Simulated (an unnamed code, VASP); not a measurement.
**Two plane-wave programs on NaI**

```
CELL_PARAMETERS angstrom
0.00000 3.29431 3.29431
3.29431 0.00000 3.29431
3.29431 3.29431 0.00000
ATOMIC_POSITIONS crystal
Na 0.00000 0.00000 0.00000
I 0.50000 0.50000 0.50000
```

Change from the starting cell: hydrostatic strain +2.0%.

Alike in both runs: task single point; functional HSE06; k mesh 6 × 6 × 6; no spin polarisation.

```csv
,VASP,unnamed code
version,VASP 6.6.1,unnamed code
potentials or method,"VASP PAW PBE potentials, release 64 (Na_pv, I)","plane waves, PAW"
plane-wave cutoff (eV),520,420
occupations,"gaussian, width 0.01 eV",fixed
valence electrons in the cell,14,26
```

```csv
,VASP,unnamed code,unnamed code less VASP
gap on the k mesh at the Fermi level (eV),4.51,4.53,+0.020
pressure (GPa),-0.6,-0.7,0.00
```

VASP's potentials hold 14 valence electrons a cell and the unnamed code's 26, so a difference there can come from the potentials and not from the codes. The unnamed code's warnings: stress exchange threshold loose, stress scf threshold loose.

Neither program's run includes spin-orbit coupling.

Cost of the runs:

- unnamed code: 62 s of wall time on 2 threads of an Arm Neoverse V2, started by `dft run input.yaml --threads 2 --pin off --max-ram 2211MiB --backend cpu --events-out ev --progress --plain --runs-dir out`.

Each run was timed once on a host shared with other jobs, which can slow it. A time includes anything else that the run computed. The unnamed code was a development build. These times show the scale of the cost.
